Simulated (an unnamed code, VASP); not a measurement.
One calculation of GaW2, two programs

```
CELL_PARAMETERS angstrom
4.58529 0.00000 0.00000
-2.29265 3.97098 0.00000
0.00000 0.00000 2.69613
ATOMIC_POSITIONS crystal
Ga 0.00000 0.00000 0.00000
W 0.33333 0.66667 0.50000
W 0.66667 0.33333 0.50000
```

Alike in both runs: functional PBE; k mesh 12 × 12 × 18; occupations gaussian, width 0.1 eV; no spin polarisation.

The unnamed code relaxed the structure, and its values are those at the end. VASP's run is a single point on that final structure, the one shown.

|  | VASP | unnamed code |
| --- | --- | --- |
| version | VASP 6.6.1 | unnamed code |
| potentials or method | VASP PAW PBE potentials, release 64 (Ga_d, W_sv) | scalar-relativistic, plane waves, PAW |
| plane-wave cutoff (eV) | 520 | 420 |
| valence electrons in the cell | 41 | 41 |

VASP gave:

| Item | Value |
| --- | --- |
| gap on the k mesh at the Fermi level (eV) | none |
| pressure (GPa) | 0.5 |

Q: Which values does the unnamed code return?

A: gap on the k mesh at the Fermi level (eV): none; pressure (GPa): 0.0.

A gap of «none» marks a metal or a gap that the smearing closes. The functional is the same, so the differences come from potentials, cutoffs and numerics.

Neither program's run includes spin-orbit coupling.

How long it took:

- unnamed code: 66 s of wall time on 1 thread of an Arm Neoverse V1, started by `dft run input.yaml --threads 1 --pin off --max-ram 2560MiB --backend cpu --events-out ev --progress --plain --runs-dir out`.

Each run was timed once on a host shared with other jobs, which can slow it. The unnamed code's time covers its whole relaxation, of 4 steps. The unnamed code was a development build. These times show the scale of the cost.
